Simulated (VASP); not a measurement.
# BN (P6_3mc) in VASP: further runs, part 2 of 2

VASP 6.6.1. Earlier steps stand in the parts before.

## (4) Single point, LDA (atoms moved along the polar distortion)

The input, INCAR:

```
SYSTEM = BN
PREC = Accurate ; ENCUT = 600
EDIFF = 1E-6 ; ISMEAR = 0
SIGMA = 0.01 ; LREAL = .FALSE.
LASPH = .TRUE. ; NELM = 120
ALGO = Normal ; ISIF = 2
LWAVE = .FALSE. ; LCHARG = .FALSE.
GGA = CA ; NBANDS = 16
GGA_COMPAT = .FALSE.
```

The input, KPOINTS:

```
Automatic mesh
0
G
  12 12 6
  0 0 0
```

The input, POSCAR:

```
BN
1.0
    2.5226838119      0.0000000000      0.0000000000
   -1.2613419059      2.1847082668      0.0000000000
    0.0000000000      0.0000000000      4.1743408214
B N
2 2
Direct
    0.3333333333      0.6666666667     -0.0473007084
    0.6666666667      0.3333333333      0.4526992916
    0.3333333333      0.6666666667      0.4213007084
    0.6666666667      0.3333333333      0.9213007084
```

Potentials or basis: VASP PAW LDA potentials, release 64 (B, N).

On the command line:

```console
> cat potpaw_LDA.64/B/POTCAR potpaw_LDA.64/N/POTCAR > POTCAR
> mpirun -np 1 vasp_std > vasp.out
```

OUTCAR:

```text
SYSTEM = BN
   PREC = Accurate
   ENCUT = 600
   EDIFF = 1E-6
   ISMEAR = 0
   LREAL = .FALSE.
   LASPH = .TRUE.
   NELM = 120
   ISIF = 2
   GGA = CA

 ion  position               nearest neighbor table
   1  0.333  0.667  0.953-   4 1.46   4 1.46   4 1.46   3 1.96
   2  0.667  0.333  0.453-   3 1.46   3 1.46   3 1.46   4 1.96
   3  0.333  0.667  0.421-   2 1.46   2 1.46   2 1.46   1 1.96
   4  0.667  0.333  0.921-   1 1.46   1 1.46   1 1.46   2 1.96

  LATTYP: Found a hexagonal cell.
 ALAT       =     2.5226838119
 C/A-ratio  =     1.6547221660

  Lattice vectors:

 A1 = (   2.5226838119,   0.0000000000,   0.0000000000)
 A2 = (  -1.2613419059,   2.1847082668,   0.0000000000)
 A3 = (   0.0000000000,   0.0000000000,   4.1743408214)

Analysis of symmetry for initial positions (statically):
=====================================================================
 Subroutine PRICEL returns:
 Original cell was already a primitive cell.

 Routine SETGRP: Setting up the symmetry group for a
 hexagonal supercell.

 Subroutine GETGRP returns: Found 12 space group operations
 (whereof  6 operations were pure point group operations)
 out of a pool of 24 trial point group operations.

The static configuration has the point symmetry C_3v.
 The point group associated with its full space group is C_6v.

Analysis of symmetry for dynamics (positions and initial velocities):
=====================================================================
 Subroutine PRICEL returns:
 Original cell was already a primitive cell.

 Routine SETGRP: Setting up the symmetry group for a
 hexagonal supercell.

 Subroutine GETGRP returns: Found 12 space group operations
 (whereof  6 operations were pure point group operations)
 out of a pool of 24 trial point group operations.

The dynamic configuration has the point symmetry C_3v.
 The point group associated with its full space group is C_6v.

 Subroutine INISYM returns: Found 12 space group operations
[... 121 lines left out ...]
     AMIX_MAG =   1.60;   BMIX_MAG =  1.00
  volume/ion in A,a.u.               =       5.75        38.81
  Fermi-wavevector in a.u.,A,eV,Ry     =   1.450441  2.740936 28.623656  2.103779
  Thomas-Fermi vector in A             =   2.568053
   LORBIT       =      0    0 simple, 1 ext, 2 COOP (PROOUT), +10 PAW based schemes
   GGA     = CA    functional components
   LHFCALC =     F    Hartree Fock is set to
   AEXX    =    0.0000 exact exchange contribution
   IVDW    =     0    specifies the selected vdW correction
   LEPSILON=     F    determine dielectric tensor
   LRPA    =     F    only Hartree local field effects (RPA)
 non-spin polarized calculation
 Gauss-broadening in eV      SIGMA  =   0.01
  energy-cutoff  :      600.00
  volume of cell :       23.01
 maximum number of plane-waves:       779
   NGX = 11   NGY = 11   NGZ = 17

 number of electron      16.0000001 magnetization

 Free energy of the ion-electron system (eV)
  ---------------------------------------------------
  ext. energy  EPLUGINS =         0.00000000
  ---------------------------------------------------
  free energy    TOTEN  =       -37.08926752 eV

  energy without entropy =      -37.08926752  energy(sigma->0) =      -37.08926752

 E-fermi :   9.2117     XC(G=0): -13.1953

 val. band max:        9.1674925266   @ k =   0.0833  -0.0000   0.0000
 cond. band min:      12.4721644654   @ k =   0.5000  -0.0000   0.3333
 fundamental gap:      3.3046719388
 Fermi energy:         9.2117094529

 k-point     1 :       0.0000    0.0000    0.0000
  band No.  band energies     occupation
      1     -12.7283      2.00000
      2      -8.3047      2.00000
      3      -2.7812      2.00000
      4       4.8297      2.00000
      5       4.8297      2.00000
      6       6.3439      2.00000
[... 433 lines left out ...]
      3      -1.1508      2.00000
      4       0.9005      2.00000
      5       1.1153      2.00000
      6       2.4966      2.00000
[... 8 lines left out ...]
     15      23.6422      0.00000
     16      25.1774      0.00000

 [... further k-points ...]

------------------------ aborting loop because EDIFF is reached ----------------------------------------

  FORCE on cell =-STRESS in cart. coord.  units (eV):
  Direction    XX          YY          ZZ          XY          YZ          ZX
  --------------------------------------------------------------------------------------
  -------------------------------------------------------------------------------------
  Total        1.3442873      1.3442873      8.5931205      0.0000000      0.0000000      0.0000000
  in kB       93.6178117     93.6178117    598.4354415      0.0000000      0.0000000      0.0000000
  external PRESSURE =     261.8903550 kB  Pullay stress =       0.0000000 kB

 VOLUME and BASIS-vectors are now :
 -----------------------------------------------------------------------------
  energy-cutoff  :      600.00
  volume of cell :       23.01
      direct lattice vectors                 reciprocal lattice vectors
     2.522683812  0.000000000  0.000000000     0.396403226  0.228863509  0.000000000
    -1.261341906  2.184708267  0.000000000     0.000000000  0.457727018  0.000000000
     0.000000000  0.000000000  4.174340821     0.000000000  0.000000000  0.239558781

 POSITION                                       TOTAL-FORCE (eV/Angst)
 -----------------------------------------------------------------------------------
     -0.00000      1.45647      3.97689         0.000000      0.000000      1.858539
      1.26134      0.72824      1.88972        -0.000000     -0.000000      1.858539
     -0.00000      1.45647      1.75865         0.000000     -0.000000     -1.858539
      1.26134      0.72824      3.84582        -0.000000      0.000000     -1.858539
 -----------------------------------------------------------------------------------
    total drift:                               -0.000000     -0.000000     -0.000632

  FREE ENERGIE OF THE ION-ELECTRON SYSTEM (eV)
  ---------------------------------------------------
  free  energy   TOTEN  =       -37.0892675175 eV

  energy  without entropy=      -37.0892675175  energy(sigma->0) =      -37.08926752
```

It took 49 s on 1 thread of Intel Xeon 8259CL, shared host; peak memory 0.14 GiB.

What came out:

- Free energy: -37.0893 eV
- Pressure: 26.2 GPa
- Largest force: 1.859 eV/Å
- Band gap on the k mesh: 3.30 eV (least direct gap 5.46 eV)

Forces on the atoms (eV/Å):
```
B    0.000  0.000  1.859
B    0.000  0.000  1.859
N    0.000  0.000 -1.859
N    0.000  0.000 -1.859
```

Levels at points of the mesh, in eV from the valence-band top:
| k point | band 5 | band 6 | band 7 | band 8 | band 9 | band 10 | band 11 | band 12 |
| --- | --- | --- | --- | --- | --- | --- | --- | --- |
| (0.00, 0.00, 0.00) | -4.34 | -2.82 | -2.82 | -0.02 | 7.65 | 7.65 | 7.98 | 8.79 |
| (0.50, 0.00, 0.00) | -7.36 | -7.20 | -5.33 | -3.64 | 5.39 | 5.66 | 9.42 | 9.68 |
| (0.00, 0.00, 0.50) | -3.62 | -3.62 | -3.62 | -3.62 | 8.45 | 8.45 | 8.64 | 8.64 |
| (0.50, 0.00, 0.50) | -6.44 | -6.44 | -2.82 | -2.82 | 3.57 | 3.57 | 7.54 | 7.54 |

Caveat: the cell differs from its parent crystal (atoms moved along the polar distortion); the stress differs along the axes, from 9 to 60 GPa; forces of over 1 eV/Å act on the atoms, so gaps and moduli don't describe the material at rest. A k mesh can miss the band edges.

## (5) Overview

```csv
cell,gap on the mesh (eV),pressure (GPa),largest force (eV/Å)
"as given, atomic positions A",4.26,14.7,2.80
"as given, atomic positions B",3.71,21.0,2.54
"as given, atomic positions C",3.30,26.2,1.86
```

Alike in all rows: task single point; level LDA; potentials or basis VASP PAW LDA potentials, release 64 (B, N); no spin polarisation; k mesh 12 × 12 × 6; cutoff (eV) 600; smearing gaussian 0.01 eV.

Caveats: forces of over 1 eV/Å act on the atoms, so gaps and moduli don't describe the material at rest; the stress differs along the axes, from 8 to 27 GPa (at least some runs); the stress differs along the axes, from 9 to 44 GPa (at least some runs); the stress differs along the axes, from 9 to 60 GPa (at least some runs).

Total energies depend on the potentials used, so only differences within one code and one set of settings carry meaning.
